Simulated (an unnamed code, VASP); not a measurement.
Two plane-wave programs on MnS

Contents of INCAR:

```
SYSTEM = MnS
PREC = Accurate
ENCUT = 520
EDIFF = 1E-6
ISMEAR = 0
SIGMA = 0.1
LREAL = .False.
LASPH = .True.
NELM = 150
ALGO = Normal
ISIF = 2
LWAVE = .False.
LCHARG = .False.
ISPIN = 2
MAGMOM = 4.29 0
LORBIT = 11
LMAXMIX = 4
GGA = PS
NBANDS = 20
```

KPOINTS

```
regular mesh
0
Gamma
  14 14 14
  0 0 0
```

POSCAR

```
MnS
1.0
    0.0000000000      2.6761620051      2.6761620051
    2.6761620051      0.0000000000      2.6761620051
    2.6761620051      2.6761620051      0.0000000000
Mn S
1 1
Direct
    0.0000000000      0.0000000000      0.0000000000
    0.2500000000      0.2500000000      0.2500000000
```

Input for the unnamed code:

```yaml
crystal:
  lattice:
    - [0.0, 2.6761620051, 2.6761620051]
    - [2.6761620051, 0.0, 2.6761620051]
    - [2.6761620051, 2.6761620051, 0.0]
  atoms:
    - { symbol: Mn, position: [0.0, 0.0, 0.0], spin: 4.29 }
    - { symbol: S, position: [0.25, 0.25, 0.25] }
basis:
  ecutwfc: 420
kpoints:
  mp_grid: { grid: [14, 14, 14] }
hamiltonian:
  xc: pbesol
scf:
  occupations: { method: gaussian, width: 0.1 }
output:
  forces: true
  stress: true
  eigenvalues: true
  populations: true
magnetization:
  spin_polarized: true
```

Alike in both runs: task single point; functional PBEsol; k mesh 14 × 14 × 14; occupations gaussian, width 0.1 eV; collinear spin.

```csv
,VASP,unnamed code
version,VASP 6.6.1,unnamed code
potentials or method,"VASP PAW PBE potentials, release 64 (Mn_pv, S)","scalar-relativistic, plane waves, PAW"
plane-wave cutoff (eV),520,420
valence electrons in the cell,19,21
```

```csv
,VASP,unnamed code,unnamed code less VASP
gap on the k mesh at the Fermi level (eV),none,none,-
pressure (GPa),2.1,1.9,-0.22
net moment per atom (μB),2.15,2.15,-0.002
size of the moment on the site where the two differ most (μB),3.88,3.65,-0.232
```

VASP's potentials were made for PBE, not for PBEsol. Site moments also hang on the region over which each program counts them. A gap of «none» marks a metal or a gap that the smearing closes. VASP's potentials hold 19 valence electrons a cell and the unnamed code's 21, so a difference there can come from the potentials and not from the codes.

How long it took:

- unnamed code: 25 s of wall time on 1 thread of an Arm Neoverse V1, started by `dft run input.yaml --threads 1 --pin off --max-ram 2560MiB --backend cpu --events-out ev --progress --plain --runs-dir out`.

Each time is that of a single run on a host shared with other jobs, which can slow it. A run may also have computed things that aren't shown. The unnamed code was a development build. These times show the scale of the cost.
